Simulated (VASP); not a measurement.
Here is a VASP 6.6.1 calculation.

Contents of INCAR:

```
  PREC = Accurate
  ENCUT = 520
  EDIFF = 1E-6
  ISMEAR = 1
  SIGMA = 0.1
  LREAL = F
  LASPH = T
  NELM = 80
  ALGO = Normal
  ISIF = 2
  LWAVE = F
  LCHARG = F
  GGA = PS
  NBANDS = 10
```

Contents of KPOINTS:

```
Automatic mesh
0
Gamma
  7 7 5
```

The input POSCAR:

```
MgSi
1.0
    2.9120700000     -0.0222400000     -0.0116100000
   -0.0222400000      2.9116100000     -0.0009500000
   -0.0163700000     -0.0013400000      4.0668600000
Mg Si
1 1
Direct
    0.0639900000      0.9788700000      0.9916700000
    0.5234655329      0.4966404949      0.4814335757
```

Potentials or basis: VASP PAW PBE potentials, release 64 (Mg, Si).

Launch:

```sh
$ cat potpaw_PBE.64/Mg/POTCAR potpaw_PBE.64/Si/POTCAR > POTCAR
$ mpirun -np 1 vasp_std > vasp.out
```

(1) What does it give for the pressure?

(2) What does it give for the band gap on the k mesh?

(3) Predict the largest force.

Results:

(1) -1.3 GPa.

(2) zero (band 3 reaches 10.76 eV, above the bottom of band 4 at 4.81 eV).

(3) 0.301 eV/Å.

Caveat: the PAW data sets were made with another functional, which shifts forces and pressure a little.

Cost: the PBEsol single point behind this (2 atoms in its input) needed 12 s on one MPI rank of Intel Xeon 6975P-C. The host was shared, so the time is rough.
